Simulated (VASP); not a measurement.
# PbSe in VASP: notebook

The runs below take PbSe through single point, with r2SCAN, PBE.

Everything below comes from runs of VASP 6.6.1. Logs are shortened: lines on timing, memory, paths and dates and some standing lists are left out, and cuts for length are marked.

## (1) The cell of the first run

Symmetry: Immm, No. 71, orthorhombic system. Conventional cell: a = 4.325 Å, b = 4.412 Å, c = 6.178 Å, α = 90.00°, β = 90.00°, γ = 90.00°. Within 4.1 Å of Pb (site symmetry mmm) lie 6 Se at 3.09 Å. Se (site symmetry mmm) has 6 Pb at 3.09 Å within 4.1 Å.

## (2) Single point, r2SCAN

POSCAR

```
PbSe
1.0
    0.0308899480      3.0889948006      3.0889948006
    3.1198847486      0.0000000000      3.1198847486
    3.0889948006      3.0889948006      0.0308899480
Pb Se
1 1
Direct
    0.5000000000      0.5000000000      0.5000000000
    0.0000000000      0.0000000000      0.0000000000
```

INCAR.step1

```
SYSTEM = PbSe
PREC = Accurate
ENCUT = 520
ISMEAR = 0
SIGMA = 0.05
LREAL = .False.
LASPH = .True.
NELM = 100
NBANDS = 17
GGA = PE
ALGO = Normal
EDIFF = 1E-4
LWAVE = .True.
LCHARG = .False.
```

INCAR.step2

```
SYSTEM = PbSe
PREC = Accurate
ENCUT = 520
EDIFF = 1E-6
ISMEAR = 0
SIGMA = 0.05
LREAL = .False.
LASPH = .True.
NELM = 100
ALGO = Normal
ISIF = 2
LWAVE = .False.
LCHARG = .False.
METAGGA = R2SCAN
LMIXTAU = .True.
NBANDS = 17
ISTART = 1
```

KPOINTS

```
Automatic mesh
0
Gamma
  10 10 10
  0 0 0
```

Potentials or basis: VASP PAW PBE potentials, release 64 (Pb_d, Se).

Run with:

```
$ cat potpaw_PBE.64/Pb_d/POTCAR potpaw_PBE.64/Se/POTCAR > POTCAR
$ cp INCAR.step1 INCAR
$ mpirun -np 1 vasp_std > vasp.out
$ cp INCAR.step2 INCAR
$ mpirun -np 1 vasp_std > vasp.out
```

OUTCAR:

```text
SYSTEM = PbSe
   PREC = Accurate
   ENCUT = 520
   EDIFF = 1E-6
   ISMEAR = 0
   LREAL = .False.
   LASPH = .True.
   NELM = 100
   ISIF = 2
   METAGGA = R2SCAN
   ISTART = 1

 ion  position               nearest neighbor table
   1  0.500  0.500  0.500-   2 3.09   2 3.09   2 3.09   2 3.09   2 3.09   2 3.09
   2  0.000  0.000  0.000-   1 3.09   1 3.09   1 3.09   1 3.09   1 3.09   1 3.09

  LATTYP: Found a body centered orthorhombic cell.
 ALAT       =     4.3248133577
 B/A-ratio  =     1.0202020202
 C/A-ratio  =     1.4284985478

  Lattice vectors:

 A1 = (   0.0308899480,  -3.0889948006,   3.0889948006)
 A2 = (  -0.0308899480,  -3.0889948006,  -3.0889948006)
 A3 = (   3.0889948006,   3.0889948006,   0.0308899480)

Analysis of symmetry for initial positions (statically):
=====================================================================
 Subroutine PRICEL returns:
 Original cell was already a primitive cell.

 Routine SETGRP: Setting up the symmetry group for a
 body centered orthorhombic supercell.

 Subroutine GETGRP returns: Found  8 space group operations
 (whereof  8 operations were pure point group operations)
 out of a pool of  8 trial point group operations.

The static configuration has the point symmetry D_2h.

Analysis of symmetry for dynamics (positions and initial velocities):
=====================================================================
 Subroutine PRICEL returns:
 Original cell was already a primitive cell.

 Routine SETGRP: Setting up the symmetry group for a
 body centered orthorhombic supercell.

 Subroutine GETGRP returns: Found  8 space group operations
 (whereof  8 operations were pure point group operations)
 out of a pool of  8 trial point group operations.

The dynamic configuration has the point symmetry D_2h.

 Subroutine INISYM returns: Found  8 space group operations
 (whereof  8 operations are pure point group operations),
 and found     1 'primitive' translations

----------------------------------------------------------------------------------------

                                     Primitive cell

  volume of cell :      58.9438

  direct lattice vectors                    reciprocal lattice vectors
     0.030889948  3.088994801  3.088994801    -0.163499953  0.161864954  0.163499953
     3.119884749  0.000000000  3.119884749     0.160262330 -0.161864954  0.160262330
     3.088994801  3.088994801  0.030889948     0.163499953  0.161864954 -0.163499953

  length of vectors
     4.368607552  4.412183325  4.368607552     0.282249415  0.278510848  0.282249415
[... 81 lines left out ...]
   EDIFF  = 0.1E-05   stopping-criterion for ELM
   LREAL  =      F    real-space projection
   EDIFFG = 0.1E-04   stopping-criterion for IOM
   NSW    =      0    number of steps for IOM
   IBRION =     -1    ionic relax: 0-MD 1-quasi-New 2-CG
   NFREE  =      0    steps in history (QN), initial steepest desc. (CG)
   ISIF   =      2    stress and relaxation
   ISYM   =      2    0-nonsym 1-usesym 2-fastsym
   POTIM  = 0.5000    time-step for ionic-motion
   TEBEG  =    0.0;   TEEND  =   0.0 temperature during run
   PSTRESS=    0.0 pullay stress
   NELECT =      20.0000    total number of electrons
   NUPDOWN=      -1.0000    fix difference up-down
   EMIN   =  10.00;   EMAX   =-10.00  energy-range for DOS
   EFERMI =   0.00;   METHOD = LEGACY
   ISMEAR =     0;   SIGMA  =   0.05  broadening in eV -4-tet -1-fermi 0-gaus
   EFERMI_NEDOS =   21; number of points for ismear=-14 and -15
   IALGO  =     38    algorithm
   IMIX   =      4    mixing-type and parameters
     AMIX     =   0.40;   BMIX     =  1.00
     AMIX_MAG =   1.60;   BMIX_MAG =  1.00
  volume/ion in A,a.u.               =      29.47       198.89
  Fermi-wavevector in a.u.,A,eV,Ry     =   1.141841  2.157766 17.739274  1.303800
  Thomas-Fermi vector in A             =   2.278540
   LORBIT       =      0    0 simple, 1 ext, 2 COOP (PROOUT), +10 PAW based schemes
   METAGGA = R2SCAN    functional components
   LHFCALC =     F    Hartree Fock is set to
   AEXX    =    0.0000 exact exchange contribution
   IVDW    =     0    specifies the selected vdW correction
   LEPSILON=     F    determine dielectric tensor
   LRPA    =     F    only Hartree local field effects (RPA)
 non-spin polarized calculation
 Gauss-broadening in eV      SIGMA  =   0.05
  energy-cutoff  :      520.00
  volume of cell :       58.94
 maximum number of plane-waves:      1602
   NGX = 17   NGY = 17   NGZ = 17

 number of electron      19.9999999 magnetization

 Free energy of the ion-electron system (eV)
  ---------------------------------------------------
  ext. energy  EPLUGINS =         0.00000000
  ---------------------------------------------------
  free energy    TOTEN  =       -71.93761920 eV

  energy without entropy =      -71.93761920  energy(sigma->0) =      -71.93761920

 E-fermi :   4.8065     XC(G=0):  -9.9319

 val. band max:        4.5961568384   @ k =  -0.0000   0.5000   0.0000
 cond. band min:       5.1701387031   @ k =   0.5000   0.0000   0.0000
 fundamental gap:      0.5739818647
 Fermi energy:         4.8064538499

 k-point     1 :       0.0000    0.0000    0.0000
  band No.  band energies     occupation
      1     -12.8516      2.00000
      2     -12.8498      2.00000
      3     -12.8475      2.00000
      4     -12.8439      2.00000
      5     -12.8412      2.00000
      6      -9.3327      2.00000
[... 457 lines left out ...]
      4     -12.8282      2.00000
      5     -12.8253      2.00000
      6      -8.3325      2.00000
[... 9 lines left out ...]
     16      14.6698      0.00000
     17      15.9745      0.00000

 [... further k-points ...]

------------------------ aborting loop because EDIFF is reached ----------------------------------------

  FORCE on cell =-STRESS in cart. coord.  units (eV):
  Direction    XX          YY          ZZ          XY          YZ          ZX
  --------------------------------------------------------------------------------------
  -------------------------------------------------------------------------------------
  Total        0.0068189      0.0030269      0.0068189     -0.0000000      0.0000000     -0.1347108
  in kB        0.1853478      0.0822757      0.1853478     -0.0000000      0.0000000     -3.6616350
  external PRESSURE =       0.1509904 kB  Pullay stress =       0.0000000 kB

 VOLUME and BASIS-vectors are now :
 -----------------------------------------------------------------------------
  energy-cutoff  :      520.00
  volume of cell :       58.94
      direct lattice vectors                 reciprocal lattice vectors
     0.030889948  3.088994801  3.088994801    -0.163499953  0.161864954  0.163499953
     3.119884749  0.000000000  3.119884749     0.160262330 -0.161864954  0.160262330
     3.088994801  3.088994801  0.030889948     0.163499953  0.161864954 -0.163499953

 POSITION                                       TOTAL-FORCE (eV/Angst)
 -----------------------------------------------------------------------------------
      3.11988      3.08899      3.11988         0.000000      0.000000      0.000000
      0.00000      0.00000      0.00000         0.000000      0.000000     -0.000000
 -----------------------------------------------------------------------------------
    total drift:                                0.000000     -0.000000      0.000000

  FREE ENERGIE OF THE ION-ELECTRON SYSTEM (eV)
  ---------------------------------------------------
  free  energy   TOTEN  =       -71.9376191964 eV

  energy  without entropy=      -71.9376191963  energy(sigma->0) =      -71.93761920
```

OSZICAR.step1:

```text
N       E                     dE             d eps       ncg     rms          rms(c)
DAV:   1     0.150699202730E+03    0.15070E+03   -0.98531E+03  5814   0.122E+03
DAV:   2     0.263721316207E+01   -0.14806E+03   -0.14328E+03  6218   0.304E+02
DAV:   3    -0.823948138028E+01   -0.10877E+02   -0.10749E+02  7468   0.852E+01
DAV:   4    -0.849399371560E+01   -0.25451E+00   -0.25428E+00  7190   0.146E+01
DAV:   5    -0.850167709127E+01   -0.76834E-02   -0.76828E-02  8259   0.259E+00    0.273E+00
DAV:   6    -0.819456881951E+01    0.30711E+00   -0.76690E-01  8893   0.583E+00    0.151E+00
DAV:   7    -0.819014931176E+01    0.44195E-02   -0.12432E-01  6874   0.167E+00    0.846E-01
DAV:   8    -0.819377575354E+01   -0.36264E-02   -0.13944E-02  7079   0.127E+00    0.181E-01
DAV:   9    -0.819325004003E+01    0.52571E-03   -0.29528E-03  8907   0.515E-01    0.562E-02
DAV:  10    -0.819333156711E+01   -0.81527E-04   -0.24027E-04  6762   0.871E-02
   1 F= -.81933316E+01 E0= -.81933316E+01  d E =-.281755E-07
```

It took 3.9 min on 1 thread of Intel Xeon 6975P-C (Granite Rapids), shared host; peak memory 0.32 GiB.

Results:

```
Free energy            : -71.9376 eV
Pressure               : 0.0 GPa
Band gap on the k mesh : 0.57 eV (least direct gap 0.66 eV)
```

Stress tensor (GPa, compression positive):
```
 0.02  0.00 -0.37
 0.00  0.01  0.00
-0.37  0.00  0.02
```

Levels at points of the mesh, in eV from the valence-band top:
```csv
k point,band 6,band 7,band 8,band 9,band 10,band 11,band 12,band 13,band 14,band 15
"(0.00, 0.00, 0.00)",-13.93,-6.42,-1.99,-1.92,-1.84,4.94,4.95,4.98,6.87,7.00
"(0.50, 0.00, 0.00)",-12.88,-8.90,-1.56,-1.52,-0.09,0.57,1.88,1.93,9.04,10.52
"(0.00, 0.50, 0.00)",-12.90,-8.96,-1.51,-1.47,0.00,0.68,1.98,2.04,9.01,10.35
"(0.50, 0.50, 0.00)",-12.54,-7.52,-4.94,-3.23,-3.23,4.12,5.83,5.86,6.35,11.73
"(0.50, 0.00, 0.50)",-12.54,-7.53,-4.94,-3.33,-3.14,4.12,5.84,5.89,6.33,11.76
```

Caveat: the PAW data sets were made with another functional, which shifts forces and pressure a little; spin-orbit coupling is left out, which moves the levels of the heavy elements.

## (3) Single point, PBE (30.03 Å³/atom)

This run uses another cell than the first one, of 30.03 Å³/atom.

INCAR

```
PREC = Accurate ; ENCUT = 520
EDIFF = 1E-6 ; ISMEAR = 0
SIGMA = 0.05 ; LREAL = False
LASPH = True ; NELM = 80
ALGO = Normal ; ISIF = 2
LWAVE = False ; LCHARG = True
GGA = PE ; LELF = True
LVHAR = True ; NBANDS = 17
```

KPOINTS

```
regular mesh
0
Gamma
  6 6 6
```

POSCAR

```
PbSe
1.0
    0.0000000000      3.1081261989      3.1081261989
    3.1081261989      0.0000000000      3.1081261989
    3.1081261989      3.1081261989      0.0000000000
Pb Se
1 1
Direct
    0.5000000000      0.5000000000      0.5000000000
    0.0000000000      0.0000000000      0.0000000000
```

Potentials or basis: VASP PAW PBE potentials, release 64 (Pb_d, Se).

Run with:

```
$ cat potpaw_PBE.64/Pb_d/POTCAR potpaw_PBE.64/Se/POTCAR > POTCAR
$ mpirun -np 1 vasp_std > vasp.out
```

Run time: 9.5 s. Hardware: 1 thread of Intel Xeon 6975P-C (Granite Rapids), shared host; peak memory 0.2 GiB.

Results (log left out):

```
Free energy            : -8.2011 eV
Pressure               : 0.0 GPa
Band gap on the k mesh : 0.44 eV
```

Levels at points of the mesh, in eV from the valence-band top:
```
           k point  band 8  band 9  band 10  band 11  band 12  band 13
(0.00, 0.00, 0.00)   -1.64   -1.64    -1.64     4.64     4.64     4.64
(0.50, 0.00, 0.00)   -1.26   -1.26     0.00     0.44     1.83     1.83
(0.50, 0.50, 0.00)   -4.57   -2.92    -2.92     3.92     5.47     5.47
```

Caveat: spin-orbit coupling is left out, which moves the levels of the heavy elements.

## (4) Single point, r2SCAN (28.30 Å³/atom)

This run uses another cell than the first one, of 28.30 Å³/atom.

POSCAR

```
PbSe
1.0
    0.0000000000      3.0472465004      3.0472465004
    3.0472465004      0.0000000000      3.0472465004
    3.0472465004      3.0472465004      0.0000000000
Pb Se
1 1
Direct
    0.5000000000      0.5000000000      0.5000000000
    0.0000000000      0.0000000000      0.0000000000
```

INCAR.step1

```
  ALGO = Normal
  EDIFF = 1E-4
  ENCUT = 520
  GGA = PE
  ISMEAR = 0
  LASPH = T
  LCHARG = F
  LREAL = F
  LWAVE = T
  NBANDS = 17
  NELM = 100
  PREC = Accurate
  SIGMA = 0.05
```

INCAR.step2

```
  ALGO = Normal
  EDIFF = 1E-6
  ENCUT = 520
  ISIF = 2
  ISMEAR = 0
  ISTART = 1
  LASPH = T
  LCHARG = F
  LMIXTAU = T
  LREAL = F
  LWAVE = F
  METAGGA = R2SCAN
  NBANDS = 17
  NELM = 100
  PREC = Accurate
  SIGMA = 0.05
```

KPOINTS

```
k-points
0
Gamma
  10 10 10
```

Run with:

```
$ cat potpaw_PBE.64/Pb_d/POTCAR potpaw_PBE.64/Se/POTCAR > POTCAR
$ cp INCAR.step1 INCAR
$ mpirun -np 1 vasp_std > vasp.out
$ cp INCAR.step2 INCAR
$ mpirun -np 1 vasp_std > vasp.out
```

Run time: 46 s. Hardware: 1 thread of Intel Xeon 6975P-C (Granite Rapids), shared host; peak memory 0.21 GiB.

The run converged. Its results:

| Quantity | Value |
| --- | --- |
| Free energy | -71.9218 eV |
| Pressure | 2.3 GPa |
| Band gap on the k mesh | 0.53 eV |

Levels at points of the mesh, in eV from the valence-band top:
| k point | band 7 | band 8 | band 9 | band 10 | band 11 | band 12 | band 13 | band 14 |
| --- | --- | --- | --- | --- | --- | --- | --- | --- |
| (0.00, 0.00, 0.00) | -6.35 | -2.11 | -2.11 | -2.11 | 5.05 | 5.05 | 5.05 | 6.91 |
| (0.50, 0.00, 0.00) | -9.17 | -1.68 | -1.68 | 0.00 | 0.53 | 1.86 | 1.86 | 9.09 |
| (0.50, 0.50, 0.00) | -7.59 | -5.29 | -3.50 | -3.50 | 3.95 | 6.03 | 6.03 | 6.52 |

Caveat: the PAW data sets were made with another functional, which shifts forces and pressure a little; spin-orbit coupling is left out, which moves the levels of the heavy elements.

(Part 1 of 3 ends here.)
